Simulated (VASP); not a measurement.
Wanted: the native input for a VASP 6.6.1 run.

```yaml
Task: single point
Functional: PBE
Potentials_or_basis: VASP PAW PBE potentials, release 64 (Y_sv)
Cutoff: 520 eV
k_mesh: 15 × 15 × 4
Occupations: gaussian, width 0.1 eV
Spin: no spin polarisation
Dipole_correction: no
Further_INCAR_settings: ALGO = Fast; EDIFF = 1e-07; NBANDS = 30
```

The structure of Y lies in POSCAR:

```
Y
1.0
    2.9433171871      0.0000000000      0.0000000000
   -1.4716585935      2.5489874555      0.0000000000
    0.0000000000      0.0000000000      9.4096439272
Y
4
Direct
    0.0000000000      0.0000000000      0.0000000000
    0.3333333333      0.6666666667      0.2500000000
    0.0000000000      0.0000000000      0.5000000000
    0.6666666667      0.3333333333      0.7500000000
```

The input as run:

INCAR

```
SYSTEM = Y
  ALGO = Fast
  EDIFF = 1E-7
  ENCUT = 520
  GGA = PE
  ISIF = 2
  ISMEAR = 0
  LASPH = .True.
  LCHARG = .True.
  LELF = .True.
  LREAL = .False.
  LVHAR = .True.
  LWAVE = .False.
  NBANDS = 30
  NELM = 60
  PREC = Accurate
  SIGMA = 0.1
```

KPOINTS

```
k-points
0
Gamma
  15 15 4
  0 0 0
```

Potentials or basis: VASP PAW PBE potentials, release 64 (Y_sv).

Launch:

```console
$ cat potpaw_PBE.64/Y_sv/POTCAR > POTCAR
$ mpirun -np 1 vasp_std > vasp.out
```

Results of the run:

The pressure is 59.7 GPa and the band gap on the k mesh is zero (bands 22 and 23 overlap by 2.20 eV).

Caveat: the cell stands under pressure.

It took 6 min on 1 thread of Intel(R) Xeon(R) Platinum 8375C CPU @ 2.90GHz (Ice Lake) (shared host), peak memory 0.29 GiB.
